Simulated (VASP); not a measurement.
Write the native input for VASP 6.6.1 that does the following.

```
Task                   : single point
Functional             : LDA
Potentials or basis    : VASP PAW LDA potentials, release 64 (Si, C)
Cutoff                 : 600 eV
k mesh                 : 8 × 8 × 8
Occupations            : gaussian, width 0.1 eV
Spin                   : no spin polarisation
Dipole correction      : no
Further INCAR settings : ALGO = Normal; EDIFF = 1e-06; NBANDS = 11
```

The structure of SiC lies in POSCAR:

```
SiC
1.0
    0.0000000000      2.1790000000      2.1790000000
    2.1790000000      0.0000000000      2.1790000000
    2.1790000000      2.1790000000      0.0000000000
Si C
1 1
Direct
    0.0000000000      0.0000000000      0.0000000000
    0.2500000000      0.2500000000      0.2500000000
```

These files were run (other wordings do the same):

INCAR

```
ALGO     = Normal         # electronic algorithm
EDIFF    = 1E-6           # SCF threshold, eV
ENCUT    = 600            # plane-wave cutoff, eV
GGA      = CA             # functional
GGA_COMPAT= F            
ISIF     = 2              # what is computed and relaxed
ISMEAR   = 0              # smearing method
LASPH    = T              # aspherical terms in the spheres
LCHARG   = F              # write CHGCAR
LREAL    = F              # projectors in reciprocal space
LWAVE    = F              # write WAVECAR
NBANDS   = 11             # bands
NELM     = 120            # most SCF steps
PREC     = Accurate       # precision mode
SIGMA    = 0.1            # smearing width, eV
```

KPOINTS

```
k-points
0
Gamma
  8 8 8
```

Potentials or basis: VASP PAW LDA potentials, release 64 (Si, C).

Launch:

```sh
$ cat potpaw_LDA.64/Si/POTCAR potpaw_LDA.64/C/POTCAR > POTCAR
$ mpirun -np 1 vasp_std > vasp.out
```

Results of the run:

* Pressure: -4.2 GPa
* Band gap on the k mesh: 1.30 eV (least direct gap 4.50 eV)

Caveat: the cell stands under tension.

It took 9.2 s on 1 thread of Intel Xeon 8481C (shared host), peak memory 0.14 GiB.
